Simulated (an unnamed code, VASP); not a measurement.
One calculation of Ti, two programs

File INCAR:

```
SYSTEM = Ti
ALGO = Fast
EDIFF = 1E-6
ENCUT = 520
ISIF = 2
ISMEAR = 0
LASPH = .True.
LCHARG = .False.
LREAL = .False.
LWAVE = .False.
NBANDS = 12
NELM = 100
PREC = Accurate
SIGMA = 0.15
```

The input KPOINTS:

```
k-points
0
Gamma
  20 20 20
  0 0 0
```

POSCAR

```
Ti
1.0
    0.0000000000      2.1055620664      2.0005340298
    2.0705527208      0.0000000000      2.0005340298
    2.0705527208      2.1055620664      0.0000000000
Ti
1
Direct
    0.0000000000      0.0000000000      0.0000000000
```

Input for the unnamed code:

```yaml
crystal:
  lattice:
    - [0.0, 2.1055620664, 2.0005340298]
    - [2.0705527208, 0.0, 2.0005340298]
    - [2.0705527208, 2.1055620664, 0.0]
  atoms:
    - { symbol: Ti, position: [0.0, 0.0, 0.0] }
basis:
  ecutwfc: 520.0
kpoints:
  mp_grid: { grid: [20, 20, 20] }
hamiltonian:
  xc: lda
  pseudopotentials: { kind: paw, paw: { folder: soft_1 } }
scf:
  occupations: { method: gaussian, width: 0.15 }
output:
  forces: true
  stress: true
  eigenvalues: true
```

Change from the starting cell: normal strain along x +0.0350, normal strain along y +0.0525.

Alike in both runs: task single point; functional LDA; k mesh 20 × 20 × 20; occupations gaussian, width 0.15 eV; no spin polarisation.

|  | VASP | unnamed code |
| --- | --- | --- |
| version | VASP 6.6.1 | unnamed code |
| potentials or method | VASP PAW LDA potentials, release 64 (Ti_sv), cutoff 520 eV | scalar-relativistic, plane waves, PAW |
| valence electrons in the cell | 12 | 12 |

|  | VASP | unnamed code | unnamed code less VASP |
| --- | --- | --- | --- |
| gap on the k mesh at the Fermi level (eV) | none | none | - |
| pressure (GPa) | -9.1 | -9.0 | +0.12 |
| traceless stress, the component that is largest in VASP (GPa) | 0.89 | 0.89 | -0.002 |

LDA's correlation is that of Perdew and Zunger in VASP and of Perdew and Wang (1992) in the unnamed code. A gap of «none» marks a metal or a gap that the smearing closes.

How long it took:

|  | unnamed code | VASP |
| --- | --- | --- |
| wall time | 5.1 s | not given |
| run on | 1 thread | 1 core |
| processor | AMD EPYC 9R45 (Zen 5) | Intel Xeon Platinum 8375C (Ice Lake) |
| launch command | `dft run input.yaml --threads 1 --pin off --max-ram 2048MiB --backend cpu --events-out ev --progress --plain --runs-dir out` | `mpirun -np 1 vasp_std > vasp.out` |

Each run was timed once on a host shared with other jobs, which can slow it. A time includes anything else that the run computed. The unnamed code was a development build.
